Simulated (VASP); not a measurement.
# C (P-1) in VASP: single point with PBE-based screened hybrid with 40 % exact exchange

Aim: the single point of C with PBE-based screened hybrid with 40 % exact exchange.

Program: VASP 6.6.1. These are calculated values, not measurements. Logs are shortened: lines on timing, memory, paths and dates and some standing lists are left out, and cuts for length are marked.

## (1) The cell of the first run

The typed cell holds 2 atoms: a = 2.522 Å, b = 2.522 Å, c = 2.522 Å, α = 60.00°, β = 60.00°, γ = 60.00°.

## (2) Single point, PBE-based screened hybrid with 40 % exact exchange

Input file POSCAR:

```
C
1.0
    0.0000000000      1.7834000000      1.7834000000
    1.7834000000      0.0000000000      1.7834000000
    1.7834000000      1.7834000000      0.0000000000
C
2
Direct
    0.4924823900      0.3883829500      0.4666611300
    0.7575176100      0.8616170500      0.7833388700
```

Input file INCAR.step1:

```
  ALGO = Normal
  EDIFF = 1E-5
  ENCUT = 520
  GGA = PE
  ISIF = 2
  ISMEAR = -1
  LASPH = T
  LREAL = F
  LWAVE = T
  NBANDS = 11
  NELM = 60
  PREC = Accurate
  SIGMA = 0.05
```

Input file INCAR.step2:

```
  AEXX = 0.4
  ALGO = Normal
  EDIFF = 1E-7
  ENCUT = 520
  GGA = PE
  HFSCREEN = 0.2
  ISIF = 2
  ISMEAR = -1
  ISTART = 1
  LASPH = T
  LCHARG = T
  LELF = T
  LHFCALC = T
  LREAL = F
  LVHAR = T
  LWAVE = F
  NBANDS = 11
  NELM = 60
  PREC = Accurate
  PRECFOCK = Normal
  SIGMA = 0.05
```

Input file KPOINTS:

```
k-points
0
Gamma
  7 7 7
```

Potentials or basis: VASP PAW PBE potentials, release 64 (C).

The run is started by

```sh
cat potpaw_PBE.64/C/POTCAR > POTCAR
cp INCAR.step1 INCAR
mpirun -np 1 vasp_std > vasp.out
cp INCAR.step2 INCAR
mpirun -np 1 vasp_std > vasp.out
```

OUTCAR:

```text
AEXX = 0.4
   EDIFF = 1E-7
   ENCUT = 520
   GGA = PE
   HFSCREEN = 0.2
   ISIF = 2
   ISMEAR = -1
   ISTART = 1
   LASPH = T
   LHFCALC = T
   LREAL = F
   NELM = 60
   PREC = Accurate
   PRECFOCK = Normal

 ion  position               nearest neighbor table
   1  0.492  0.388  0.467-   2 1.20   2 1.56   2 1.66
   2  0.758  0.862  0.783-   1 1.20   1 1.56   1 1.66

  LATTYP: Found a face centered cubic cell.
 ALAT       =     3.5668000000

  Lattice vectors:

 A1 = (   0.0000000000,   1.7834000000,   1.7834000000)
 A2 = (   1.7834000000,   0.0000000000,   1.7834000000)
 A3 = (   1.7834000000,   1.7834000000,   0.0000000000)

Analysis of symmetry for initial positions (statically):
=====================================================================
 Subroutine PRICEL returns:
 Original cell was already a primitive cell.

 Routine SETGRP: Setting up the symmetry group for a
 face centered cubic supercell.

 Subroutine GETGRP returns: Found  2 space group operations
 (whereof  1 operations were pure point group operations)
 out of a pool of 48 trial point group operations.

The static configuration has the point symmetry C_1 .
 The point group associated with its full space group is S_2 .

Analysis of symmetry for dynamics (positions and initial velocities):
=====================================================================
 Subroutine PRICEL returns:
 Original cell was already a primitive cell.

 Routine SETGRP: Setting up the symmetry group for a
 face centered cubic supercell.

 Subroutine GETGRP returns: Found  2 space group operations
 (whereof  1 operations were pure point group operations)
 out of a pool of 48 trial point group operations.

The dynamic configuration has the point symmetry C_1 .
 The point group associated with its full space group is S_2 .

 Subroutine INISYM returns: Found  2 space group operations
 (whereof  1 operations are pure point group operations),
 and found     1 'primitive' translations

----------------------------------------------------------------------------------------

                                     Primitive cell

  volume of cell :      11.3443

  direct lattice vectors                    reciprocal lattice vectors
     0.000000000  1.783400000  1.783400000    -0.280363351  0.280363351  0.280363351
     1.783400000  0.000000000  1.783400000     0.280363351 -0.280363351  0.280363351
     1.783400000  1.783400000  0.000000000     0.280363351  0.280363351 -0.280363351

  length of vectors
     2.522108467  2.522108467  2.522108467     0.485603568  0.485603568  0.485603568

  position of ions in fractional coordinates (direct lattice)
     0.492482390  0.388382950  0.466661130
     0.757517610  0.861617050  0.783338870

  ion indices of the primitive-cell ions
   primitive index   ion index
                 1           1
                 2           2

----------------------------------------------------------------------------------------

 KPOINTS: k-points

Automatic generation of k-mesh.
 Grid dimensions read from file:
 generate k-points for:    7    7    7

 Generating k-lattice:

  Cartesian coordinates                     Fractional coordinates (reciprocal lattice)
    -0.040051907  0.040051907  0.040051907     0.142857143  0.000000000  0.000000000
     0.040051907 -0.040051907  0.040051907     0.000000000  0.142857143  0.000000000
     0.040051907  0.040051907 -0.040051907     0.000000000  0.000000000  0.142857143

  Length of vectors
     0.069371938  0.069371938  0.069371938

  Shift w.r.t. Gamma in fractional coordinates (k-lattice)
     0.000000000  0.000000000  0.000000000

 Subroutine IBZKPT returns following result:
 ===========================================

 Found    172 irreducible k-points:

 Following reciprocal coordinates:
            Coordinates               Weight
  0.000000  0.000000  0.000000      1.000000
  0.142857  0.000000  0.000000      2.000000
  0.000000  0.142857  0.000000      2.000000
  0.000000  0.000000  0.142857      2.000000
  0.142857  0.142857  0.142857      2.000000
  0.285714  0.000000  0.000000      2.000000
[... 16 lines left out ...]
  0.142857 -0.142857 -0.142857      2.000000
  0.285714  0.285714  0.142857      2.000000
 [... further k-points ...]
   k-points           NKPTS =    172   k-points in BZ     NKDIM =    343   number of bands    NBANDS=     11
   number of dos      NEDOS =    301   number of ions     NIONS =      2
   total plane-waves  NPLWV =   8000
   dimension x,y,z NGX =    20 NGY =   20 NGZ =   20
   dimension x,y,z NGXF=    40 NGYF=   40 NGZF=   40
   ions per type =               2
   NGX,Y,Z   is equivalent  to a cutoff of  13.18, 13.18, 13.18 a.u.
   NGXF,Y,Z  is equivalent  to a cutoff of  26.37, 26.37, 26.37 a.u.
 SYSTEM =  unknown system
   PREC   = accura    normal or accurate (medium, high low for compatibility)
   ISTART =      1    job   : 0-new  1-cont  2-samecut
   ICHARG =      0    charge: 1-file 2-atom 10-const
   ISPIN  =      1    spin polarized calculation?
   LNONCOLLINEAR =      F non collinear calculations
   LSORBIT =      F    spin-orbit coupling
   LASPH  =      T    aspherical Exc in radial PAW
   ENCUT  =  520.0 eV  38.22 Ry    6.18 a.u.   4.69  4.69  4.69*2*pi/ulx,y,z
   NELM   =     60;   NELMIN=  2; NELMDL=  0     # of ELM steps
   EDIFF  = 0.1E-06   stopping-criterion for ELM
   LREAL  =      F    real-space projection
   EDIFFG = 0.1E-05   stopping-criterion for IOM
   NSW    =      0    number of steps for IOM
   IBRION =     -1    ionic relax: 0-MD 1-quasi-New 2-CG
   NFREE  =      0    steps in history (QN), initial steepest desc. (CG)
   ISIF   =      2    stress and relaxation
   ISYM   =      3    0-nonsym 1-usesym 2-fastsym
   POTIM  = 0.5000    time-step for ionic-motion
   TEBEG  =    0.0;   TEEND  =   0.0 temperature during run
   PSTRESS=    0.0 pullay stress
   NELECT =       8.0000    total number of electrons
   NUPDOWN=      -1.0000    fix difference up-down
   EMIN   =  10.00;   EMAX   =-10.00  energy-range for DOS
   EFERMI =   0.00;   METHOD = LEGACY
   ISMEAR =    -1;   SIGMA  =   0.05  broadening in eV -4-tet -1-fermi 0-gaus
   EFERMI_NEDOS =   21; number of points for ismear=-14 and -15
   IALGO  =     38    algorithm
   IMIX   =      1    mixing-type and parameters
     AMIX     =   0.40;   BMIX     =  1.00
     AMIX_MAG =   1.60;   BMIX_MAG =  1.00
  volume/ion in A,a.u.               =       5.67        38.28
  Fermi-wavevector in a.u.,A,eV,Ry     =   1.457178  2.753668 28.890189  2.123369
  Thomas-Fermi vector in A             =   2.574010
   LORBIT       =      0    0 simple, 1 ext, 2 COOP (PROOUT), +10 PAW based schemes
   GGA     = PE    functional components
   LHFCALC =     T    Hartree Fock is set to
   PRECFOCK=normal    Normal, Fast or Accurate (Low or Medium for compatibility)
   ENCUT4O =  -1.0   cutoff for four orbital integrals eV
   NKREDX  =     1    reduce k-point grid by
   NKREDY  =     1    reduce k-point grid by
   NKREDZ  =     1    reduce k-point grid by
   AEXX    =    0.4000 exact exchange contribution
   HFSCREEN=    0.2000 screening length (either q_TF or 0.3 A-1)
   HFSCREENC=   0.2000 screening length for correlation (either q_TF or 0.3 A-1)
   ENCUTFOCK=  -1.0 apply spherical cutoff to Coloumb kernel
   IVDW    =     0    specifies the selected vdW correction
   LEPSILON=     F    determine dielectric tensor
   LRPA    =     F    only Hartree local field effects (RPA)
 non-spin polarized calculation
  energy-cutoff  :      520.00
  volume of cell :       11.34
 maximum number of plane-waves:       314
  NGX = 16; NGY = 16; NGZ = 16

 number of electron       8.0000000 magnetization

 Free energy of the ion-electron system (eV)
  ---------------------------------------------------
  ext. energy  EPLUGINS =         0.00000000
  ---------------------------------------------------
  free energy    TOTEN  =       -18.57775169 eV

  energy without entropy =      -18.57702983  energy(sigma->0) =      -18.57739076

 E-fermi :   9.8817     XC(G=0):  -9.3692

 val. band max:        9.8375189309   @ k =   0.0000  -0.1429   0.1429
 cond. band min:      10.1745588540   @ k =   0.1429   0.1429   0.1429
 fundamental gap:      0.3370399231
 Fermi energy:         9.8817478279

 k-point     1 :       0.0000    0.0000    0.0000
  band No.  band energies     occupation
      1     -16.3245      2.00000
      2       1.8257      2.00000
      3       8.9130      2.00000
      4      10.5430      0.00000
      5      14.3663      0.00000
      6      20.0908      0.00000
      7      21.7846      0.00000
      8      26.5430      0.00000
      9      28.5435      0.00000
     10      35.4071      0.00000
     11      35.9446      0.00000

 k-point     2 :       0.1429    0.0000    0.0000
  band No.  band energies     occupation
      1     -15.7085      2.00000
      2       1.1996      2.00000
      3       6.7712      2.00000
      4       8.9832      2.00000
      5      15.9456      0.00000
      6      19.4667      0.00000
      7      23.1881      0.00000
      8      27.6387      0.00000
      9      28.7244      0.00000
     10      33.0221      0.00000
     11      34.4892      0.00000

 k-point     3 :       0.0000    0.1429    0.0000
  band No.  band energies     occupation
      1     -15.7152      2.00000
      2       0.5279      2.00000
      3       8.0755      2.00000
      4       8.9888      2.00000
      5      17.4760      0.00000
      6      17.8851      0.00000
      7      21.9619      0.00000
      8      27.3088      0.00000
      9      29.3364      0.00000
     10      33.2252      0.00000
     11      35.6428      0.00000
[... 267 lines left out ...]
 k-point    23 :       0.1429   -0.1429   -0.1429
  band No.  band energies     occupation
      1     -14.0790      2.00000
      2      -0.6450      2.00000
      3       3.2755      2.00000
      4       8.3805      2.00000
      5      14.7674      0.00000
      6      18.3093      0.00000
      7      26.2085      0.00000
      8      29.6960      0.00000
      9      30.4993      0.00000
     10      32.0706      0.00000
     11      33.3508      0.00000

 k-point    24 :       0.2857    0.2857    0.1429
  band No.  band energies     occupation
      1     -14.1212      2.00000
      2       0.1377      2.00000
      3       3.4487      2.00000
      4       7.9560      2.00000
      5      13.5241      0.00000
      6      18.9269      0.00000
      7      23.6193      0.00000
      8      26.1281      0.00000
      9      33.3683      0.00000
     10      34.6670      0.00000
     11      36.3204      0.00000

 [... further k-points ...]

------------------------ aborting loop because EDIFF is reached ----------------------------------------

  FORCE on cell =-STRESS in cart. coord.  units (eV):
  Direction    XX          YY          ZZ          XY          YZ          ZX
  --------------------------------------------------------------------------------------
  -------------------------------------------------------------------------------------
  Total        3.8763039      8.2273855      4.3525112      2.9694391      2.6399390      5.2251522
  in kB      547.4596553   1161.9732916    614.7155532    419.3809745    372.8448929    737.9607255
  external PRESSURE =     774.7161667 kB  Pullay stress =       0.0000000 kB

 VOLUME and BASIS-vectors are now :
 -----------------------------------------------------------------------------
  energy-cutoff  :      520.00
  volume of cell :       11.34
      direct lattice vectors                 reciprocal lattice vectors
     0.000000000  1.783400000  1.783400000    -0.280363351  0.280363351  0.280363351
     1.783400000  0.000000000  1.783400000     0.280363351 -0.280363351  0.280363351
     1.783400000  1.783400000  0.000000000     0.280363351  0.280363351 -0.280363351

 POSITION                                       TOTAL-FORCE (eV/Angst)
 -----------------------------------------------------------------------------------
      1.52489      1.71054      1.57094         8.039587    -11.554168      6.653158
      2.93361      2.74796      2.88756        -8.039587     11.554168     -6.653158
 -----------------------------------------------------------------------------------
    total drift:                               -0.000000      0.000000      0.000000

  FREE ENERGIE OF THE ION-ELECTRON SYSTEM (eV)
  ---------------------------------------------------
  free  energy   TOTEN  =       -18.5777516945 eV

  energy  without entropy=      -18.5770298279  energy(sigma->0) =      -18.57739076
```

It took 88 min on 1 thread of Oxide Virtual Turin-like, shared host; peak memory 0.2 GiB.

What came out:

| Property | Result |
| --- | --- |
| Free energy | -18.5778 eV |
| Pressure | 77.5 GPa |
| Largest force | 15.569 eV/Å |
| Band gap on the k mesh | zero (bands 4 and 5 overlap by 1.90 eV) |

Forces on the atoms (eV/Å):
```
C     8.040 -11.554   6.653
C    -8.040  11.554  -6.653
```

Stress tensor (GPa, compression positive):
```
 54.75  41.94  73.80
 41.94 116.20  37.28
 73.80  37.28  61.47
```

Levels at points of the mesh, in eV from the Fermi level:
| k point | band 2 | band 3 | band 4 | band 5 | band 6 | band 7 |
| --- | --- | --- | --- | --- | --- | --- |
| (0.00, 0.00, 0.00) | -8.06 | -0.97 | 0.66 | 4.48 | 10.21 | 11.90 |

Caveat: the k points lie up to 0.44 Å⁻¹ apart, too coarse for converged energies and pressures of a metal; this functional lacks dispersion, which binds layers or chains, so the pressure and a relaxed spacing across them are unreliable; the PAW data sets were made with another functional, which shifts forces and pressure a little.

The gap in the log of VASP goes by the Fermi energy; the results here count the filled bands.